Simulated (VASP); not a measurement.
# Sn (P6_3/mmc) in VASP: relaxation of cell and atoms with LDA

Aim: the relaxation of cell and atoms of Sn with LDA.

Program: VASP 6.6.1. These are calculated values, not measurements. Logs are shortened: lines on timing, memory, paths and dates and some standing lists are left out, and cuts for length are marked.

## (1) The cell of the first run

Symmetry: P6_3/mmc, No. 194, hexagonal system. Conventional cell: a = 4.563 Å, b = 4.563 Å, c = 7.505 Å, α = 90.00°, β = 90.00°, γ = 120.00°. Within 3.7 Å of Sn (site symmetry 3m) lie 4 Sn at 2.80 to 2.81 Å.

This isn't the form of Sn at room conditions, which is tetragonal (white tin).

## (2) Relaxation of cell and atoms, LDA

Input file INCAR:

```
ALGO = Fast
EDIFF = 1E-6
EDIFFG = -0.01
ENCUT = 600
GGA = CA
IBRION = 2
ISIF = 3
ISMEAR = 0
LASPH = T
LCHARG = F
LREAL = F
LWAVE = F
NELM = 60
NSW = 80
PREC = Accurate
SIGMA = 0.1
```

Input file KPOINTS:

```
k-points
0
Gamma
  12 12 6
```

Input file POSCAR:

```
Sn
1.0
    4.5628888589      0.0000000000      0.0000000000
   -2.2814444295      3.9515776665      0.0000000000
    0.0000000000      0.0000000000      7.5053152296
Sn
4
Direct
    0.3333333333      0.6666666667      0.0627362939
    0.6666666667      0.3333333333      0.5627362939
    0.3333333333      0.6666666667      0.4372637061
    0.6666666667      0.3333333333      0.9372637061
```

Potentials or basis: VASP PAW LDA potentials, release 64 (Sn_d).

On the command line:

```sh
$ cat potpaw_LDA.64/Sn_d/POTCAR > POTCAR
$ mpirun -np 1 vasp_std > vasp.out
```

OUTCAR:

```text
EDIFF = 1E-6
   EDIFFG = -0.01
   ENCUT = 600
   GGA = CA
   IBRION = 2
   ISIF = 3
   ISMEAR = 0
   LASPH = T
   LREAL = F
   NELM = 60
   NSW = 80
   PREC = Accurate

 ion  position               nearest neighbor table
   1  0.333  0.667  0.063-   4 2.80   4 2.80   4 2.80   3 2.81
   2  0.667  0.333  0.563-   3 2.80   3 2.80   3 2.80   4 2.81
   3  0.333  0.667  0.437-   2 2.80   2 2.80   2 2.80   1 2.81
   4  0.667  0.333  0.937-   1 2.80   1 2.80   1 2.80   2 2.81

  LATTYP: Found a hexagonal cell.
 ALAT       =     4.5628888589
 C/A-ratio  =     1.6448604079

  Lattice vectors:

 A1 = (   4.5628888589,   0.0000000000,   0.0000000000)
 A2 = (  -2.2814444295,   3.9515776665,   0.0000000000)
 A3 = (   0.0000000000,   0.0000000000,   7.5053152296)

Analysis of symmetry for initial positions (statically):
=====================================================================
 Subroutine PRICEL returns:
 Original cell was already a primitive cell.

 Routine SETGRP: Setting up the symmetry group for a
 hexagonal supercell.

 Subroutine GETGRP returns: Found 24 space group operations
 (whereof 12 operations were pure point group operations)
 out of a pool of 24 trial point group operations.

The static configuration has the point symmetry D_3d.
 The point group associated with its full space group is D_6h.

Analysis of symmetry for dynamics (positions and initial velocities):
=====================================================================
 Subroutine PRICEL returns:
 Original cell was already a primitive cell.

 Routine SETGRP: Setting up the symmetry group for a
 hexagonal supercell.

 Subroutine GETGRP returns: Found 24 space group operations
 (whereof 12 operations were pure point group operations)
 out of a pool of 24 trial point group operations.

The dynamic configuration has the point symmetry D_3d.
 The point group associated with its full space group is D_6h.

 Subroutine INISYM returns: Found 24 space group operations
 (whereof 12 operations are pure point group operations),
 and found     1 'primitive' translations

----------------------------------------------------------------------------------------

                                     Primitive cell

  volume of cell :     135.3254

  direct lattice vectors                    reciprocal lattice vectors
     4.562888859  0.000000000  0.000000000     0.219159403  0.126531741  0.000000000
    -2.281444430  3.951577666  0.000000000     0.000000000  0.253063481  0.000000000
     0.000000000  0.000000000  7.505315230     0.000000000  0.000000000  0.133238907

  length of vectors
     4.562888859  4.562888859  7.505315230     0.253063481  0.253063481  0.133238907

  position of ions in fractional coordinates (direct lattice)
     0.333333333  0.666666667  0.062736294
     0.666666667  0.333333333  0.562736294
     0.333333333  0.666666667  0.437263706
     0.666666667  0.333333333  0.937263706

  ion indices of the primitive-cell ions
   primitive index   ion index
                 1           1
                 2           2
                 3           3
                 4           4

----------------------------------------------------------------------------------------

 KPOINTS: k-points

Automatic generation of k-mesh.
 Grid dimensions read from file:
 generate k-points for:   12   12    6

 Generating k-lattice:

  Cartesian coordinates                     Fractional coordinates (reciprocal lattice)
     0.018263284  0.010544312  0.000000000     0.083333333  0.000000000  0.000000000
     0.000000000  0.021088623  0.000000000     0.000000000  0.083333333  0.000000000
     0.000000000  0.000000000  0.022206485     0.000000000  0.000000000  0.166666667

  Length of vectors
     0.021088623  0.021088623  0.022206485

  Shift w.r.t. Gamma in fractional coordinates (k-lattice)
     0.000000000  0.000000000  0.000000000

 Subroutine IBZKPT returns following result:
 ===========================================

 Found     76 irreducible k-points:

 Following reciprocal coordinates:
            Coordinates               Weight
  0.000000  0.000000  0.000000      1.000000
  0.083333 -0.000000  0.000000      6.000000
  0.166667  0.000000  0.000000      6.000000
  0.250000  0.000000  0.000000      6.000000
  0.333333  0.000000  0.000000      6.000000
  0.416667  0.000000  0.000000      6.000000
[... 16 lines left out ...]
  0.250000  0.000000  0.166667     12.000000
  0.333333  0.000000  0.166667     12.000000
 [... further k-points ...]
   k-points           NKPTS =     76   k-points in BZ     NKDIM =     76   number of bands    NBANDS=     33
   number of dos      NEDOS =    301   number of ions     NIONS =      4
   total plane-waves  NPLWV =  77760
   dimension x,y,z NGX =    36 NGY =   36 NGZ =   60
   dimension x,y,z NGXF=    72 NGYF=   72 NGZF=  120
   ions per type =               4
   NGX,Y,Z   is equivalent  to a cutoff of  13.12, 13.12, 13.29 a.u.
   NGXF,Y,Z  is equivalent  to a cutoff of  26.23, 26.23, 26.58 a.u.
 SYSTEM =  unknown system
   PREC   = accura    normal or accurate (medium, high low for compatibility)
   ISTART =      0    job   : 0-new  1-cont  2-samecut
   ICHARG =      2    charge: 1-file 2-atom 10-const
   ISPIN  =      1    spin polarized calculation?
   LNONCOLLINEAR =      F non collinear calculations
   LSORBIT =      F    spin-orbit coupling
   LASPH  =      T    aspherical Exc in radial PAW
   ENCUT  =  600.0 eV  44.10 Ry    6.64 a.u.   9.11  9.11 14.99*2*pi/ulx,y,z
   NELM   =     60;   NELMIN=  2; NELMDL= -5     # of ELM steps
   EDIFF  = 0.1E-05   stopping-criterion for ELM
   LREAL  =      F    real-space projection
   EDIFFG = -.1E-01   stopping-criterion for IOM
   NSW    =     80    number of steps for IOM
   IBRION =      2    ionic relax: 0-MD 1-quasi-New 2-CG
   NFREE  =      1    steps in history (QN), initial steepest desc. (CG)
   ISIF   =      3    stress and relaxation
   ISYM   =      2    0-nonsym 1-usesym 2-fastsym
   POTIM  = 0.5000    time-step for ionic-motion
   TEBEG  =    0.0;   TEEND  =   0.0 temperature during run
   PSTRESS=    0.0 pullay stress
   NELECT =      56.0000    total number of electrons
   NUPDOWN=      -1.0000    fix difference up-down
   EMIN   =  10.00;   EMAX   =-10.00  energy-range for DOS
   EFERMI =   0.00;   METHOD = LEGACY
   ISMEAR =     0;   SIGMA  =   0.10  broadening in eV -4-tet -1-fermi 0-gaus
   EFERMI_NEDOS =   21; number of points for ismear=-14 and -15
   IALGO  =     68    algorithm
   IMIX   =      4    mixing-type and parameters
     AMIX     =   0.40;   BMIX     =  1.00
     AMIX_MAG =   1.60;   BMIX_MAG =  1.00
  volume/ion in A,a.u.               =      33.83       228.31
  Fermi-wavevector in a.u.,A,eV,Ry     =   1.219957  2.305384 20.249471  1.488294
  Thomas-Fermi vector in A             =   2.355191
   LORBIT       =      0    0 simple, 1 ext, 2 COOP (PROOUT), +10 PAW based schemes
   GGA     = CA    functional components
   LHFCALC =     F    Hartree Fock is set to
   AEXX    =    0.0000 exact exchange contribution
   IVDW    =     0    specifies the selected vdW correction
   LEPSILON=     F    determine dielectric tensor
   LRPA    =     F    only Hartree local field effects (RPA)
 conjugate gradient relaxation of ions
 non-spin polarized calculation
 RMM-DIIS sequential band-by-band and
 Gauss-broadening in eV      SIGMA  =   0.10
  energy-cutoff  :      600.00
  volume of cell :      135.33
 maximum number of plane-waves:      4554
   NGX = 19   NGY = 19   NGZ = 29

 number of electron      55.9999970 magnetization

 Free energy of the ion-electron system (eV)
  ---------------------------------------------------
  ext. energy  EPLUGINS =         0.00000000
  ---------------------------------------------------
  free energy    TOTEN  =       -17.82599141 eV

  energy without entropy =      -17.82510284  energy(sigma->0) =      -17.82554712

 E-fermi :   5.5535     XC(G=0):  -9.2312

 val. band max:        5.5332454084   @ k =   0.0833  -0.0000   0.0000
 cond. band min:       5.6704471262   @ k =   0.0000   0.0000   0.0000
 fundamental gap:      0.1372017178
 Fermi energy:         5.5535216785

 k-point     1 :       0.0000    0.0000    0.0000
  band No.  band energies     occupation
      1     -16.2134      2.00000
      2     -16.2134      2.00000
      3     -16.1576      2.00000
      4     -16.1565      2.00000
      5     -16.1565      2.00000
      6     -16.1340      2.00000
[... 25 lines left out ...]
     32       7.4459      0.00000
     33       7.8366      0.00000

 k-point     2 :       0.0833   -0.0000    0.0000
  band No.  band energies     occupation
      1     -16.2205      2.00000
      2     -16.2156      2.00000
      3     -16.1636      2.00000
      4     -16.1604      2.00000
      5     -16.1563      2.00000
      6     -16.1246      2.00000
[... 25 lines left out ...]
     32       7.6311      0.00000
     33       8.0388      0.00000

 k-point     3 :       0.1667    0.0000    0.0000
  band No.  band energies     occupation
      1     -16.2327      2.00000
      2     -16.2205      2.00000
      3     -16.1760      2.00000
      4     -16.1691      2.00000
      5     -16.1544      2.00000
      6     -16.1095      2.00000
[... 25 lines left out ...]
     32       8.0474      0.00000
     33       8.2753      0.00000

 k-point     4 :       0.2500    0.0000    0.0000
  band No.  band energies     occupation
      1     -16.2411      2.00000
      2     -16.2252      2.00000
      3     -16.1898      2.00000
      4     -16.1782      2.00000
      5     -16.1483      2.00000
      6     -16.0976      2.00000
[... 25 lines left out ...]
     32       8.4365      0.00000
     33       8.5610      0.00000

 k-point     5 :       0.3333    0.0000    0.0000
  band No.  band energies     occupation
      1     -16.2434      2.00000
      2     -16.2283      2.00000
      3     -16.2032      2.00000
      4     -16.1853      2.00000
      5     -16.1373      2.00000
      6     -16.0891      2.00000
[... 604 lines left out ...]
 k-point    22 :       0.1667    0.0000    0.1667
  band No.  band energies     occupation
      1     -16.2287      2.00000
      2     -16.2178      2.00000
      3     -16.1745      2.00000
      4     -16.1740      2.00000
      5     -16.1585      2.00000
      6     -16.1117      2.00000
[... 25 lines left out ...]
     32       8.2237      0.00000
     33       8.3129      0.00000

 k-point    23 :       0.2500    0.0000    0.1667
  band No.  band energies     occupation
      1     -16.2366      2.00000
      2     -16.2226      2.00000
      3     -16.1871      2.00000
      4     -16.1824      2.00000
      5     -16.1525      2.00000
      6     -16.0996      2.00000
[... 25 lines left out ...]
     32       8.6447      0.00000
     33       9.0216      0.00000

 k-point    24 :       0.3333    0.0000    0.1667
  band No.  band energies     occupation
      1     -16.2385      2.00000
      2     -16.2258      2.00000
      3     -16.1996      2.00000
      4     -16.1889      2.00000
      5     -16.1414      2.00000
      6     -16.0906      2.00000
[... 25 lines left out ...]
     32       8.8803      0.00000
     33       9.3297      0.00000

 [... further k-points ...]

------------------------ aborting loop because EDIFF is reached ----------------------------------------

  FORCE on cell =-STRESS in cart. coord.  units (eV):
  Direction    XX          YY          ZZ          XY          YZ          ZX
  --------------------------------------------------------------------------------------
  -------------------------------------------------------------------------------------
  Total       -0.0238986     -0.0238986     -0.0173089      0.0000000     -0.0000000      0.0000000
  in kB       -0.2829459     -0.2829459     -0.2049278      0.0000000     -0.0000000      0.0000000
  external PRESSURE =      -0.2569399 kB  Pullay stress =       0.0000000 kB

 VOLUME and BASIS-vectors are now :
 -----------------------------------------------------------------------------
  energy-cutoff  :      600.00
  volume of cell :      135.33
      direct lattice vectors                 reciprocal lattice vectors
     4.562888859  0.000000000  0.000000000     0.219159403  0.126531741  0.000000000
    -2.281444430  3.951577666  0.000000000     0.000000000  0.253063481  0.000000000
     0.000000000  0.000000000  7.505315230     0.000000000  0.000000000  0.133238907

 POSITION                                       TOTAL-FORCE (eV/Angst)
 -----------------------------------------------------------------------------------
     -0.00000      2.63439      0.47086        -0.000000      0.000000     -0.000940
      2.28144      1.31719      4.22351         0.000000     -0.000000     -0.000940
     -0.00000      2.63439      3.28180        -0.000000      0.000000      0.000940
      2.28144      1.31719      7.03446         0.000000     -0.000000      0.000940
 -----------------------------------------------------------------------------------
    total drift:                               -0.000000      0.000000     -0.000000

  FREE ENERGIE OF THE ION-ELECTRON SYSTEM (eV)
  ---------------------------------------------------
  free  energy   TOTEN  =       -17.8259914098 eV

  energy  without entropy=      -17.8251028368  energy(sigma->0) =      -17.82554712

 reached required accuracy - stopping structural energy minimisation
```

Run time: 3.4 min. Hardware: 1 thread of Intel Xeon 6975P-C (Granite Rapids), shared host; peak memory 0.42 GiB.

What came out:

```
Free energy             : -17.8260 eV
Pressure after relaxing : 0.0 GPa
Band gap on the k mesh  : zero (bands 28 and 29 overlap by 0.03 eV)
```

Final structure:
```cif
data_structure
_symmetry_space_group_name_H-M 'P 1'
_symmetry_Int_Tables_number 1
_cell_length_a 4.5629
_cell_length_b 4.5629
_cell_length_c 7.5053
_cell_angle_alpha 90.000
_cell_angle_beta 90.000
_cell_angle_gamma 120.000
_cell_volume 135.33
loop_
_atom_site_label
_atom_site_type_symbol
_atom_site_fract_x
_atom_site_fract_y
_atom_site_fract_z
_atom_site_occupancy
Sn1 Sn 0.33333 0.66667 0.06274 1
Sn2 Sn 0.66667 0.33333 0.56274 1
Sn3 Sn 0.33333 0.66667 0.43726 1
Sn4 Sn 0.66667 0.33333 0.93726 1
```

Levels at points of the mesh, in eV from the Fermi level:
```csv
k point,band 26,band 27,band 28,band 29,band 30,band 31
"(0.00, 0.00, 0.00)",-0.73,-0.34,-0.08,0.12,0.12,1.89
"(0.50, 0.00, 0.00)",-2.56,-2.26,-1.21,0.48,1.16,3.04
"(0.00, 0.00, 0.50)",-0.71,-0.71,-0.71,0.28,0.28,2.83
"(0.50, 0.00, 0.50)",-2.13,-2.01,-2.01,0.37,0.37,1.85
```

Caveat: spin-orbit coupling is left out, which moves the levels of the heavy elements.

The gap in the log of VASP goes by the Fermi energy; the results here count the filled bands.